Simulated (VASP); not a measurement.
# CdH in VASP: relaxation of cell and atoms with LDA

Aim: the relaxation of cell and atoms of CdH with LDA.

All numbers are computed with VASP 6.6.1; they aren't measurements. Logs are shortened: lines on timing, memory, paths and dates and some standing lists are left out, and cuts for length are marked.

### 1 The cell of the first run

The cell holds a slab with vacuum, 4 atoms: a = 2.765 Å, b = 2.765 Å, c = 22.000 Å, α = 90.00°, β = 90.00°, γ = 90.00°.

### 2 Relaxation of cell and atoms, LDA

INCAR

```
PREC = Accurate ; ENCUT = 500
EDIFF = 1E-7 ; ISMEAR = -1
SIGMA = 0.05 ; LREAL = F
LASPH = T ; NELM = 120
ALGO = Normal ; ISIF = 3
LWAVE = F ; LCHARG = F
LDIPOL = T ; IDIPOL = 3
DIPOL = 0.5 0.5 0.500 ; IBRION = 2
NSW = 80 ; EDIFFG = -0.01
GGA_COMPAT = F ; NELMIN = 4
NELMDL = -8 ; LATTICE_CONSTRAINTS = .TRUE. .TRUE. .FALSE.
```

KPOINTS

```
Automatic mesh
0
Gamma
  11 11 1
```

POSCAR

```
CdH
1.0
    2.7650000000      0.0000000000      0.0000000000
    0.0000000000      2.7650000000      0.0000000000
    0.0000000000      0.0000000000     22.0000000000
Cd H
2 2
Direct
    0.0000000000      0.0000000000      0.5000000000
    0.5000000000      0.5000000000      0.5000000000
    0.0000000000      0.5000000000      0.5477272727
    0.5000000000      0.0000000000      0.4522727273
```

Potentials or basis: VASP PAW LDA potentials, release 64 (Cd, H).

The run is started by

```bash
$ cat potpaw_LDA.64/Cd/POTCAR potpaw_LDA.64/H/POTCAR > POTCAR
$ mpirun -np 1 vasp_std > vasp.out
```

OUTCAR:

```text
PREC = Accurate
   ENCUT = 500
   EDIFF = 1E-7
   ISMEAR = -1
   LREAL = F
   LASPH = T
   NELM = 120
   ISIF = 3
   IBRION = 2
   NSW = 80
   EDIFFG = -0.01
   NELMIN = 4
   NELMDL = -8

 ion  position               nearest neighbor table
   1  0.000  0.000  0.500-   3 1.74   4 1.74   3 1.74   4 1.74   2 1.96   2 1.96   2 1.96   2 1.96

   2  0.500  0.500  0.500-   3 1.74   4 1.74   4 1.74   3 1.74   1 1.96   1 1.96   1 1.96   1 1.96

   3  0.000  0.500  0.548-   1 1.74   2 1.74   1 1.74   2 1.74
   4  0.500  0.000  0.452-   1 1.74   2 1.74   2 1.74   1 1.74

  LATTYP: Found a simple tetragonal cell.
 ALAT       =     2.7650000000
 C/A-ratio  =     7.9566003617

  Lattice vectors:

 A1 = (   2.7650000000,   0.0000000000,   0.0000000000)
 A2 = (   0.0000000000,   2.7650000000,   0.0000000000)
 A3 = (   0.0000000000,   0.0000000000,  22.0000000000)

Analysis of symmetry for initial positions (statically):
=====================================================================
 Subroutine PRICEL returns:
 Original cell was already a primitive cell.

 Routine SETGRP: Setting up the symmetry group for a
 simple tetragonal supercell.

 Subroutine GETGRP returns: Found 16 space group operations
 (whereof  8 operations were pure point group operations)
 out of a pool of 16 trial point group operations.

The static configuration has the point symmetry D_2d.
 The point group associated with its full space group is D_4h.

Analysis of symmetry for dynamics (positions and initial velocities):
=====================================================================
 Subroutine PRICEL returns:
 Original cell was already a primitive cell.

 Routine SETGRP: Setting up the symmetry group for a
 simple tetragonal supercell.

 Subroutine GETGRP returns: Found 16 space group operations
 (whereof  8 operations were pure point group operations)
 out of a pool of 16 trial point group operations.

The dynamic configuration has the point symmetry D_2d.
 The point group associated with its full space group is D_4h.

 Subroutine INISYM returns: Found 16 space group operations
 (whereof  8 operations are pure point group operations),
 and found     1 'primitive' translations

----------------------------------------------------------------------------------------

                                     Primitive cell

  volume of cell :     168.1950

  direct lattice vectors                    reciprocal lattice vectors
     2.765000000  0.000000000  0.000000000     0.361663653  0.000000000  0.000000000
     0.000000000  2.765000000  0.000000000     0.000000000  0.361663653  0.000000000
     0.000000000  0.000000000 22.000000000     0.000000000  0.000000000  0.045454545

  length of vectors
     2.765000000  2.765000000 22.000000000     0.361663653  0.361663653  0.045454545

  position of ions in fractional coordinates (direct lattice)
     0.000000000  0.000000000  0.500000000
     0.500000000  0.500000000  0.500000000
     0.000000000  0.500000000  0.547727273
     0.500000000  0.000000000  0.452272727

  ion indices of the primitive-cell ions
   primitive index   ion index
                 1           1
                 2           2
                 3           3
                 4           4

----------------------------------------------------------------------------------------

 KPOINTS: Automatic mesh

Automatic generation of k-mesh.
 Grid dimensions read from file:
 generate k-points for:   11   11    1

 Generating k-lattice:

  Cartesian coordinates                     Fractional coordinates (reciprocal lattice)
     0.032878514  0.000000000  0.000000000     0.090909091  0.000000000  0.000000000
     0.000000000  0.032878514  0.000000000     0.000000000  0.090909091  0.000000000
     0.000000000  0.000000000  0.045454545     0.000000000  0.000000000  1.000000000

  Length of vectors
     0.032878514  0.032878514  0.045454545

  Shift w.r.t. Gamma in fractional coordinates (k-lattice)
     0.000000000  0.000000000  0.000000000

 Subroutine IBZKPT returns following result:
 ===========================================

 Found     21 irreducible k-points:

 Following reciprocal coordinates:
            Coordinates               Weight
  0.000000  0.000000  0.000000      1.000000
  0.090909  0.000000  0.000000      4.000000
  0.181818  0.000000  0.000000      4.000000
  0.272727  0.000000  0.000000      4.000000
  0.363636  0.000000  0.000000      4.000000
  0.454545  0.000000  0.000000      4.000000
[... 13 lines left out ...]
  0.454545  0.363636  0.000000      8.000000
  0.454545  0.454545  0.000000      4.000000
   k-points           NKPTS =     21   k-points in BZ     NKDIM =     21   number of bands    NBANDS=     17
   number of dos      NEDOS =    301   number of ions     NIONS =      4
   total plane-waves  NPLWV =  64000
   dimension x,y,z NGX =    20 NGY =   20 NGZ =  160
   dimension x,y,z NGXF=    40 NGYF=   40 NGZF=  320
   ions per type =               2   2
   NGX,Y,Z   is equivalent  to a cutoff of  12.03, 12.03, 12.09 a.u.
   NGXF,Y,Z  is equivalent  to a cutoff of  24.05, 24.05, 24.18 a.u.
 SYSTEM =  unknown system
   PREC   = accura    normal or accurate (medium, high low for compatibility)
   ISTART =      0    job   : 0-new  1-cont  2-samecut
   ICHARG =      2    charge: 1-file 2-atom 10-const
   ISPIN  =      1    spin polarized calculation?
   LNONCOLLINEAR =      F non collinear calculations
   LSORBIT =      F    spin-orbit coupling
   LASPH  =      T    aspherical Exc in radial PAW
   ENCUT  =  500.0 eV  36.75 Ry    6.06 a.u.   5.04  5.04 40.11*2*pi/ulx,y,z
   NELM   =    120;   NELMIN=  4; NELMDL= -8     # of ELM steps
   EDIFF  = 0.1E-06   stopping-criterion for ELM
   LREAL  =      F    real-space projection
   EDIFFG = -.1E-01   stopping-criterion for IOM
   NSW    =     80    number of steps for IOM
   IBRION =      2    ionic relax: 0-MD 1-quasi-New 2-CG
   NFREE  =      1    steps in history (QN), initial steepest desc. (CG)
   ISIF   =      3    stress and relaxation
   ISYM   =      2    0-nonsym 1-usesym 2-fastsym
   POTIM  = 0.5000    time-step for ionic-motion
   TEBEG  =    0.0;   TEEND  =   0.0 temperature during run
   PSTRESS=    0.0 pullay stress
   NELECT =      26.0000    total number of electrons
   NUPDOWN=      -1.0000    fix difference up-down
   EMIN   =  10.00;   EMAX   =-10.00  energy-range for DOS
   EFERMI =   0.00;   METHOD = LEGACY
   ISMEAR =    -1;   SIGMA  =   0.05  broadening in eV -4-tet -1-fermi 0-gaus
   EFERMI_NEDOS =   21; number of points for ismear=-14 and -15
   IALGO  =     38    algorithm
   IMIX   =      4    mixing-type and parameters
     AMIX     =   0.40;   BMIX     =  1.00
     AMIX_MAG =   1.60;   BMIX_MAG =  1.00
  volume/ion in A,a.u.               =      42.05       283.76
  Fermi-wavevector in a.u.,A,eV,Ry     =   0.878608  1.660328 10.503036  0.771951
  Thomas-Fermi vector in A             =   1.998717
   LORBIT       =      0    0 simple, 1 ext, 2 COOP (PROOUT), +10 PAW based schemes
   GGA     = CA    functional components
   LHFCALC =     F    Hartree Fock is set to
   AEXX    =    0.0000 exact exchange contribution
   IVDW    =     0    specifies the selected vdW correction
   LEPSILON=     F    determine dielectric tensor
   LRPA    =     F    only Hartree local field effects (RPA)
 conjugate gradient relaxation of ions
 non-spin polarized calculation
  energy-cutoff  :      500.00
  volume of cell :      168.19
 maximum number of plane-waves:      4300
   NGX = 11   NGY = 11   NGZ = 81

 dipolmoment           0.000000      0.000000      0.000000 electrons x Angstroem

--------------------------------------- Ionic step        1  -------------------------------------------

 number of electron      25.9999990 magnetization

 Free energy of the ion-electron system (eV)
  ---------------------------------------------------
  ext. energy  EPLUGINS =         0.00000000
  ---------------------------------------------------
  free energy    TOTEN  =        18.29973499 eV

  energy without entropy =       18.30543901  energy(sigma->0) =       18.30258700

------------------------ aborting loop because EDIFF is reached ----------------------------------------

  FORCE on cell =-STRESS in cart. coord.  units (eV):
  Direction    XX          YY          ZZ          XY          YZ          ZX
  --------------------------------------------------------------------------------------
  -------------------------------------------------------------------------------------
  Total      109.0532460    109.0532460     11.7649266      0.0000000      0.0000000      0.0000000
  in kB     1038.8102526   1038.8102526    112.0693500      0.0000000      0.0000000      0.0000000
  external PRESSURE =     729.8966184 kB  Pullay stress =       0.0000000 kB
[... 95 lines left out ...]
  FREE ENERGIE OF THE ION-ELECTRON SYSTEM (eV)
  ---------------------------------------------------
  free  energy   TOTEN  =        -5.8733677919 eV

  energy  without entropy=       -5.8562911207  energy(sigma->0) =       -5.86482946

[... ionic steps 4 to 11 ...]

--------------------------------------- Ionic step       12  -------------------------------------------

 number of electron      25.9999916 magnetization

------------------------ aborting loop because EDIFF is reached ----------------------------------------
[... 71 lines left out ...]
--------------------------------------- Ionic step       14  -------------------------------------------

 number of electron      25.9999916 magnetization

 dipolmoment           0.000000      0.000000     -0.000000 electrons x Angstroem

 Free energy of the ion-electron system (eV)
  ---------------------------------------------------
  ext. energy  EPLUGINS =         0.00000000
  ---------------------------------------------------
  free energy    TOTEN  =        -6.60186539 eV

  energy without entropy =       -6.59231579  energy(sigma->0) =       -6.59709059

 E-fermi :  -3.2427     XC(G=0):  -2.3270

 val. band max:       -3.3637373819   @ k =   0.4545   0.1818   0.0000
 cond. band min:      -3.1815832203   @ k =   0.1818   0.1818   0.0000
 fundamental gap:      0.1821541616
 Fermi energy:        -3.2426779790

 k-point     1 :       0.0000    0.0000    0.0000
  band No.  band energies     occupation
      1     -14.0607      2.00000
      2     -13.8748      2.00000
      3     -13.7292      2.00000
      4     -12.7146      2.00000
      5     -12.7146      2.00000
      6     -11.9831      2.00000
[... 399 lines left out ...]
      6     -12.3820      2.00000
[... 9 lines left out ...]
     16      -0.0476      0.00000
     17       0.6222      0.00000

------------------------ aborting loop because EDIFF is reached ----------------------------------------

 vacuum level on the upper side and lower side of the slab       (xc-potential included)        -0.085        -0.085

  FORCE on cell =-STRESS in cart. coord.  units (eV):
  Direction    XX          YY          ZZ          XY          YZ          ZX
  --------------------------------------------------------------------------------------
  -------------------------------------------------------------------------------------
  Total        0.0132042      0.0132042     -0.3136534      0.0000000      0.0000000      0.0000000
  in kB        0.0619034      0.0619034     -1.4704602      0.0000000      0.0000000      0.0000000
  external PRESSURE =      -0.4488845 kB  Pullay stress =       0.0000000 kB
[... 19 lines left out ...]
  FREE ENERGIE OF THE ION-ELECTRON SYSTEM (eV)
  ---------------------------------------------------
  free  energy   TOTEN  =        -6.6018653937 eV

  energy  without entropy=       -6.5923157917  energy(sigma->0) =       -6.59709059

 reached required accuracy - stopping structural energy minimisation

 vacuum level on the upper side and lower side of the slab         0.975         0.975
```

Wall time 7.6 min (1 thread of Intel Xeon Platinum 8488C (Sapphire Rapids), shared host); peak memory 0.24 GiB.

What came out:

```
Free energy                           : -6.6019 eV
Relaxed cell                          : a = 3.941 Å, b = 3.941 Å, c = 22.000 Å, α = 90.00°, β = 90.00°, γ = 90.00°
Space group after relaxing (to 0.1 Å) : P4/nmm (No. 129)
Largest force after relaxing          : 0.009 eV/Å
Band gap on the k mesh                : zero (bands 13 and 14 overlap by 3.04 eV)
```

Forces in eV/Å, atoms in the order of the input:
```
Cd   0.000  0.000  0.000
Cd   0.000  0.000  0.000
H    0.000  0.000 -0.009
H    0.000  0.000  0.009
```

Final structure:
```xyz
4
Lattice="3.9413 0.0000 0.0000 0.0000 3.9413 0.0000 0.0000 0.0000 22.0000" Properties=species:S:1:pos:R:3 pbc="T T T"
Cd    0.0000    0.0000   11.0000
Cd    1.9707    1.9707   11.0000
H     0.0000    1.9707   11.8362
H     1.9707    0.0000   10.1638
```

Levels at points of the mesh, in eV from the Fermi level:
| k point | band 11 | band 12 | band 13 | band 14 | band 15 | band 16 |
| --- | --- | --- | --- | --- | --- | --- |
| (0.00, 0.00, 0.00) | -7.90 | -3.47 | 1.89 | 1.89 | 2.40 | 3.26 |

The gap in the log of VASP goes by the Fermi energy; the results here count the filled bands.